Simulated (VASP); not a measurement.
# Zr4MoS2 (an interface model) in VASP: notebook

The runs below take Zr4MoS2 (an interface model) through single point, with PBEsol+D4.

All numbers are computed with VASP 6.6.1; they aren't measurements. Logs are shortened: lines on timing, memory, paths and dates and some standing lists are left out, and cuts for length are marked.

### Step 1. The cell of the first run

The cell holds layers of an interface, 7 atoms: a = 3.125 Å, b = 3.125 Å, c = 27.657 Å, α = 90.00°, β = 90.00°, γ = 120.00°.

### Step 2. Single point, PBEsol+D4

Contents of INCAR:

```
SYSTEM = Zr4MoS2
PREC = Accurate ; ENCUT = 400
EDIFF = 1E-6 ; ISMEAR = 1
SIGMA = 0.1 ; LREAL = .False.
LASPH = .True. ; NELM = 120
ALGO = Normal ; ISIF = 2
LWAVE = .False. ; LCHARG = .False.
LDIPOL = .True. ; IDIPOL = 3
DIPOL = 0.5 0.5 0.503 ; GGA = PS
IVDW = 13 ; NBANDS = 46
GGA_COMPAT = .False. ; NELMDL = -8
```

Contents of KPOINTS:

```
regular mesh
0
Gamma
  8 8 1
  0 0 0
```

Contents of POSCAR:

```
Zr4MoS2
1.0
    3.1251708047      0.0000000000      0.0000000000
   -1.5625854024      2.7064773081      0.0000000000
    0.0000000000      0.0000000000     27.6569137865
Zr S Mo
4 2 1
Direct
    0.6666666667      0.3333333333      0.2531012699
    0.3333333333      0.6666666667      0.3415862356
    0.6666666667      0.3333333333      0.4367114743
    0.3333333333      0.6666666667      0.5294291168
    0.6666666667      0.3333333333      0.5938731420
    0.6666666667      0.3333333333      0.7101900407
    0.3333333333      0.6666666667      0.6542691504
```

Potentials or basis: VASP PAW PBE potentials, release 64 (Zr_sv, S, Mo_sv).

Command:

```
$ cat potpaw_PBE.64/Zr_sv/POTCAR potpaw_PBE.64/S/POTCAR potpaw_PBE.64/Mo_sv/POTCAR > POTCAR
$ mpirun -np 1 vasp_std > vasp.out
```

OUTCAR:

```text
SYSTEM = Zr4MoS2
   PREC = Accurate
   ENCUT = 400
   EDIFF = 1E-6
   ISMEAR = 1
   LREAL = .False.
   LASPH = .True.
   NELM = 120
   ISIF = 2
   GGA = PS
   IVDW = 13
   NELMDL = -8

 ion  position               nearest neighbor table
   1  0.667  0.333  0.253-   2 3.04   2 3.04   2 3.04
   2  0.333  0.667  0.342-   1 3.04   1 3.04   1 3.04   3 3.19   3 3.19   3 3.19
   3  0.667  0.333  0.437-   4 3.14   4 3.14   4 3.14   2 3.19   2 3.19   2 3.19
   4  0.333  0.667  0.529-   5 2.54   5 2.54   5 2.54   3 3.14   3 3.14   3 3.14   7 3.45
   5  0.667  0.333  0.594-   7 2.46   7 2.46   7 2.46   4 2.54   4 2.54   4 2.54
   6  0.667  0.333  0.710-   7 2.38   7 2.38   7 2.38
   7  0.333  0.667  0.654-   6 2.38   6 2.38   6 2.38   5 2.46   5 2.46   5 2.46   4 3.45

  LATTYP: Found a hexagonal cell.
 ALAT       =     3.1251708047
 C/A-ratio  =     8.8497287076

  Lattice vectors:

 A1 = (   3.1251708047,   0.0000000000,   0.0000000000)
 A2 = (  -1.5625854024,   2.7064773081,   0.0000000000)
 A3 = (   0.0000000000,   0.0000000000,  27.6569137865)

Analysis of symmetry for initial positions (statically):
=====================================================================
 Subroutine PRICEL returns:
 Original cell was already a primitive cell.

 Routine SETGRP: Setting up the symmetry group for a
 hexagonal supercell.

 Subroutine GETGRP returns: Found  6 space group operations
 (whereof  6 operations were pure point group operations)
 out of a pool of 24 trial point group operations.

The static configuration has the point symmetry C_3v.

Analysis of symmetry for dynamics (positions and initial velocities):
=====================================================================
 Subroutine PRICEL returns:
 Original cell was already a primitive cell.

 Routine SETGRP: Setting up the symmetry group for a
 hexagonal supercell.

 Subroutine GETGRP returns: Found  6 space group operations
 (whereof  6 operations were pure point group operations)
 out of a pool of 24 trial point group operations.

The dynamic configuration has the point symmetry C_3v.

 Subroutine INISYM returns: Found  6 space group operations
 (whereof  6 operations are pure point group operations),
 and found     1 'primitive' translations

----------------------------------------------------------------------------------------

                                     Primitive cell

  volume of cell :     233.9278

  direct lattice vectors                    reciprocal lattice vectors
     3.125170805  0.000000000  0.000000000     0.319982511  0.184741989  0.000000000
    -1.562585402  2.706477308  0.000000000     0.000000000  0.369483977  0.000000000
     0.000000000  0.000000000 27.656913786     0.000000000  0.000000000  0.036157324

  length of vectors
     3.125170805  3.125170805 27.656913786     0.369483977  0.369483977  0.036157324

  position of ions in fractional coordinates (direct lattice)
     0.666666667  0.333333333  0.253101270
     0.333333333  0.666666667  0.341586236
     0.666666667  0.333333333  0.436711474
     0.333333333  0.666666667  0.529429117
     0.666666667  0.333333333  0.593873142
     0.666666667  0.333333333  0.710190041
     0.333333333  0.666666667  0.654269150

  ion indices of the primitive-cell ions
   primitive index   ion index
                 1           1
                 2           2
                 3           3
                 4           4
                 5           5
                 6           6
                 7           7

----------------------------------------------------------------------------------------

 KPOINTS: regular mesh

Automatic generation of k-mesh.
 Grid dimensions read from file:
 generate k-points for:    8    8    1

 Generating k-lattice:

  Cartesian coordinates                     Fractional coordinates (reciprocal lattice)
     0.039997814  0.023092749  0.000000000     0.125000000  0.000000000  0.000000000
     0.000000000  0.046185497  0.000000000     0.000000000  0.125000000  0.000000000
     0.000000000  0.000000000  0.036157324     0.000000000  0.000000000  1.000000000

  Length of vectors
     0.046185497  0.046185497  0.036157324

  Shift w.r.t. Gamma in fractional coordinates (k-lattice)
     0.000000000  0.000000000  0.000000000

 Subroutine IBZKPT returns following result:
 ===========================================

 Found     10 irreducible k-points:

 Following reciprocal coordinates:
            Coordinates               Weight
  0.000000  0.000000  0.000000      1.000000
  0.125000  0.000000  0.000000      6.000000
  0.250000  0.000000  0.000000      6.000000
  0.375000 -0.000000  0.000000      6.000000
  0.500000  0.000000  0.000000      3.000000
  0.125000  0.125000  0.000000      6.000000
  0.250000  0.125000  0.000000     12.000000
  0.375000  0.125000  0.000000     12.000000
  0.250000  0.250000  0.000000      6.000000
  0.375000  0.250000  0.000000      6.000000
   k-points           NKPTS =     10   k-points in BZ     NKDIM =     10   number of bands    NBANDS=     46
   number of dos      NEDOS =    301   number of ions     NIONS =      7
   total plane-waves  NPLWV =  72000
   dimension x,y,z NGX =    20 NGY =   20 NGZ =  180
   dimension x,y,z NGXF=    40 NGYF=   40 NGZF=  360
   ions per type =               4   2   1
   NGX,Y,Z   is equivalent  to a cutoff of  10.64, 10.64, 10.82 a.u.
   NGXF,Y,Z  is equivalent  to a cutoff of  21.28, 21.28, 21.64 a.u.
 SYSTEM =  Zr4MoS2
   PREC   = accura    normal or accurate (medium, high low for compatibility)
   ISTART =      0    job   : 0-new  1-cont  2-samecut
   ICHARG =      2    charge: 1-file 2-atom 10-const
   ISPIN  =      1    spin polarized calculation?
   LNONCOLLINEAR =      F non collinear calculations
   LSORBIT =      F    spin-orbit coupling
   LASPH  =      T    aspherical Exc in radial PAW
   ENCUT  =  400.0 eV  29.40 Ry    5.42 a.u.   5.10  5.10 45.10*2*pi/ulx,y,z
   NELM   =    120;   NELMIN=  2; NELMDL= -8     # of ELM steps
   EDIFF  = 0.1E-05   stopping-criterion for ELM
   LREAL  =      F    real-space projection
   EDIFFG = 0.1E-04   stopping-criterion for IOM
   NSW    =      0    number of steps for IOM
   IBRION =     -1    ionic relax: 0-MD 1-quasi-New 2-CG
   NFREE  =      0    steps in history (QN), initial steepest desc. (CG)
   ISIF   =      2    stress and relaxation
   ISYM   =      2    0-nonsym 1-usesym 2-fastsym
   POTIM  = 0.5000    time-step for ionic-motion
   TEBEG  =    0.0;   TEEND  =   0.0 temperature during run
   PSTRESS=    0.0 pullay stress
   NELECT =      74.0000    total number of electrons
   NUPDOWN=      -1.0000    fix difference up-down
   EMIN   =  10.00;   EMAX   =-10.00  energy-range for DOS
   EFERMI =   0.00;   METHOD = LEGACY
   ISMEAR =     1;   SIGMA  =   0.10  broadening in eV -4-tet -1-fermi 0-gaus
   EFERMI_NEDOS =   21; number of points for ismear=-14 and -15
   IALGO  =     38    algorithm
   IMIX   =      4    mixing-type and parameters
     AMIX     =   0.40;   BMIX     =  1.00
     AMIX_MAG =   1.60;   BMIX_MAG =  1.00
  volume/ion in A,a.u.               =      33.42       225.52
  Fermi-wavevector in a.u.,A,eV,Ry     =   1.115471  2.107934 16.929384  1.244275
  Thomas-Fermi vector in A             =   2.252076
   LORBIT       =      0    0 simple, 1 ext, 2 COOP (PROOUT), +10 PAW based schemes
   GGA     = PS    functional components
   LHFCALC =     F    Hartree Fock is set to
   AEXX    =    0.0000 exact exchange contribution
   IVDW    =    13    specifies the selected vdW correction
   LEPSILON=     F    determine dielectric tensor
   LRPA    =     F    only Hartree local field effects (RPA)
 non-spin polarized calculation
 Methfessel and Paxton  Order N= 1 SIGMA  =   0.10
  energy-cutoff  :      400.00
  volume of cell :      233.93
 maximum number of plane-waves:      4269
   NGX = 11   NGY = 11   NGZ = 91

 dipolmoment           0.000000      0.000000     -0.101635 electrons x Angstroem

 number of electron      74.0000002 magnetization

 dipolmoment           0.000000      0.000000      0.020867 electrons x Angstroem

 Free energy of the ion-electron system (eV)
  ---------------------------------------------------
  ext. energy  EPLUGINS =         0.00000000
  ---------------------------------------------------
  free energy    TOTEN  =       -59.12448585 eV

  energy without entropy =      -59.12985942  energy(sigma->0) =      -59.12627704

 E-fermi :   3.6743     XC(G=0):  -7.1026

 val. band max:        3.5518633972   @ k =   0.2500   0.1250   0.0000
 cond. band min:       3.6895516850   @ k =   0.1250   0.1250   0.0000
 fundamental gap:      0.1376882879
 Fermi energy:         3.6743304248

 k-point     1 :       0.0000    0.0000    0.0000
  band No.  band energies     occupation
      1     -58.1350      2.00000
      2     -45.1150      2.00000
      3     -44.8768      2.00000
      4     -44.7739      2.00000
      5     -44.6909      2.00000
      6     -32.4356      2.00000
[... 38 lines left out ...]
     45       5.0533     -0.00000
     46       5.2696     -0.00000

 k-point     2 :       0.1250    0.0000    0.0000
  band No.  band energies     occupation
      1     -58.1280      2.00000
      2     -45.0951      2.00000
      3     -44.8556      2.00000
      4     -44.7551      2.00000
      5     -44.6758      2.00000
      6     -32.4221      2.00000
[... 38 lines left out ...]
     45       5.0345     -0.00000
     46       5.2158     -0.00000

 k-point     3 :       0.2500    0.0000    0.0000
  band No.  band energies     occupation
      1     -58.1109      2.00000
      2     -45.0467      2.00000
      3     -44.8036      2.00000
      4     -44.7088      2.00000
      5     -44.6400      2.00000
      6     -32.3896      2.00000
[... 332 lines left out ...]
     45       5.5476     -0.00000
     46       6.1618      0.00000

 k-point    10 :       0.3750    0.2500    0.0000
  band No.  band energies     occupation
      1     -58.0817      2.00000
      2     -44.9628      2.00000
      3     -44.7130      2.00000
      4     -44.6244      2.00000
      5     -44.5830      2.00000
      6     -32.4283      2.00000
[... 38 lines left out ...]
     45       5.7769      0.00000
     46       6.7117      0.00000

------------------------ aborting loop because EDIFF is reached ----------------------------------------

 vacuum level on the upper side and lower side of the slab       (xc-potential included)        -0.066        -0.489

  DFT-D4 for vdW energy calculation

  Edisp (eV):   -1.15423

  FORCE on cell =-STRESS in cart. coord.  units (eV):
  Direction    XX          YY          ZZ          XY          YZ          ZX
  --------------------------------------------------------------------------------------
  -------------------------------------------------------------------------------------
  Total       3.64019     3.64019     0.21789    -0.00000    -0.00000    -0.00000
  in kB      24.93174    24.93174     1.49232    -0.00000    -0.00000    -0.00000
  external pressure =       17.12 kB  Pullay stress =        0.00 kB

 VOLUME and BASIS-vectors are now :
 -----------------------------------------------------------------------------
  energy-cutoff  :      400.00
  volume of cell :      233.93
      direct lattice vectors                 reciprocal lattice vectors
     3.125170805  0.000000000  0.000000000     0.319982511  0.184741989  0.000000000
    -1.562585402  2.706477308  0.000000000     0.000000000  0.369483977  0.000000000
     0.000000000  0.000000000 27.656913786     0.000000000  0.000000000  0.036157324

 POSITION                                       TOTAL-FORCE (eV/Angst)
 -----------------------------------------------------------------------------------
      1.56259      0.90216      7.00000         0.000000      0.000000     -0.002762
     -0.00000      1.80432      9.44722        -0.000000      0.000000     -0.030207
      1.56259      0.90216     12.07809        -0.000000      0.000000     -0.043515
     -0.00000      1.80432     14.64238        -0.000000     -0.000000     -0.023369
      1.56259      0.90216     16.42470         0.000000     -0.000000      0.060501
      1.56259      0.90216     19.64166        -0.000000      0.000000      0.004358
     -0.00000      1.80432     18.09507         0.000000      0.000000      0.034993
 -----------------------------------------------------------------------------------
    total drift:                                0.000001     -0.000001     -0.001823

  FREE ENERGIE OF THE ION-ELECTRON SYSTEM (eV)
  ---------------------------------------------------
  free  energy   TOTEN  =       -60.2787193504 eV

  energy  without entropy=      -60.2840929217  energy(sigma->0) =      -60.28051054

 vacuum level on the upper side and lower side of the slab         8.140         7.695
```

Wall time 4.6 min (1 thread of Intel Xeon 8481C, shared host); peak memory 0.29 GiB.

Results:

| Item | Value |
| --- | --- |
| Free energy | -60.2787 eV |
| Largest force | 0.061 eV/Å |
| Band gap on the k mesh | zero (bands 37 and 38 overlap by 0.68 eV) |
| Dispersion energy per atom | -0.165 eV |

Forces on the atoms (eV/Å):
```
Zr   0.000  0.000 -0.003
Zr   0.000  0.000 -0.030
Zr   0.000  0.000 -0.044
Zr   0.000  0.000 -0.023
S    0.000  0.000  0.061
S    0.000  0.000  0.004
Mo   0.000  0.000  0.035
```

Levels at points of the mesh, in eV from the Fermi level:
```
           k point  band 32  band 33  band 34  band 35  band 36  band 37  band 38  band 39  band 40  band 41
(0.00, 0.00, 0.00)    -2.25    -1.11    -0.38    -0.38    -0.25     0.21     0.48     0.83     0.83     0.98
(0.50, 0.00, 0.00)    -2.60    -1.90    -1.83    -1.42    -0.67     0.47     0.89     1.10     1.17     1.28
```

Caveat: the PAW data sets were made with another functional, which shifts forces and pressure a little.

(Part 1 of 2 ends here.)

The gap in the log of VASP goes by the Fermi energy; the results here count the filled bands.